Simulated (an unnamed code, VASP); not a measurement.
# HfHF3: VASP beside the unnamed code

The input INCAR:

```
SYSTEM = HfHF3
PREC = Accurate
ENCUT = 600
EDIFF = 1E-7
ISMEAR = 0
SIGMA = 0.1
LREAL = .False.
LASPH = .True.
NELM = 80
ALGO = Normal
ISIF = 3
LWAVE = .False.
LCHARG = .False.
GGA = PE
IBRION = 2
NSW = 90
EDIFFG = -0.04
```

File KPOINTS:

```
Automatic mesh
0
Gamma
  6 6 4
  0 0 0
```

The input POSCAR:

```
HfHF3
1.0
    3.5875718600      0.0000000000      0.0000000000
    0.0000000000      3.5875718600      0.0000000000
    0.0000000000      0.0000000000      4.5448563800
Hf H F
1 1 3
Direct
    0.0000000000      0.0000000000      0.0000000000
    0.5000000000      0.5000000000      0.6650000200
    0.0000000000      0.5000000000      0.5000000000
    0.5000000000      0.0000000000      0.5000000000
    0.5000000000      0.5000000000      0.1076000000
```

Input for the unnamed code:

```yaml
crystal:
  lattice:
    - [3.58757186, 0.0, 0.0]
    - [0.0, 3.58757186, 0.0]
    - [0.0, 0.0, 4.54485638]
  atoms:
    - { symbol: Hf, position: [0.0, 0.0, 0.0] }
    - { symbol: H, position: [0.5, 0.5, 0.66500002] }
    - { symbol: F, position: [0.0, 0.5, 0.5] }
    - { symbol: F, position: [0.5, 0.0, 0.5] }
    - { symbol: F, position: [0.5, 0.5, 0.1076] }
basis:
  ecutwfc: 420
kpoints:
  mp_grid: { grid: [6, 6, 4] }
hamiltonian:
  xc: pbe
scf:
  occupations: { method: gaussian, width: 0.1 }
  lower_state_search: "off"
output:
  forces: true
  stress: true
  eigenvalues: true
relax:
  adjacent_minimum: "off"
  f_tol: 0.04
  max_steps: 70
  cell: { stress_tol: 0.4 }
```

Change from the starting cell: species swapped into the PrBPt3 type (P4mm, No. 99).

Alike in both runs: task relaxation of cell and atoms; functional PBE; k mesh 6 × 6 × 4; occupations gaussian, width 0.1 eV; no spin polarisation.

|  | VASP | unnamed code |
| --- | --- | --- |
| version | VASP 6.6.1 | unnamed code |
| potentials or method | VASP PAW PBE potentials, release 64 (Hf_pv, H, F), cutoff 600 eV | scalar-relativistic, plane waves, PAW |
| valence electrons in the cell | 32 | 48 |

|  | VASP | unnamed code | unnamed code less VASP |
| --- | --- | --- | --- |
| gap on the k mesh at the Fermi level, each at its own relaxed structure (eV) | none | none | - |
| relaxed volume (Å³/atom) | 9.25 | 12.16 | +2.915 |
| relaxed cell length with the largest relative difference (Å) | 3.543 | 4.270 | +0.7268 |

A gap of «none» marks a metal or a gap that the smearing closes. VASP's potentials hold 32 valence electrons a cell and the unnamed code's 48, so a difference there can come from the potentials and not from the codes.

Spin-orbit coupling is off throughout. Noted on VASP's run: the volume moved by over 15 %.

How long it took:

|  | VASP | unnamed code |
| --- | --- | --- |
| wall time | not given | 243 s |
| run on | 1 core | 1 thread |
| processor | Intel Xeon 6975P-C (Granite Rapids) | Arm Neoverse V1 |
| launch command | `mpirun -np 1 vasp_std > vasp.out` | `dft run input.yaml --threads 1 --pin off --max-ram 2560MiB --backend cpu --events-out ev --progress --plain --runs-dir out` |

Each time is that of a single run on a host shared with other jobs, which can slow it. The unnamed code's time covers its whole relaxation, of 37 steps. The unnamed code was a development build.
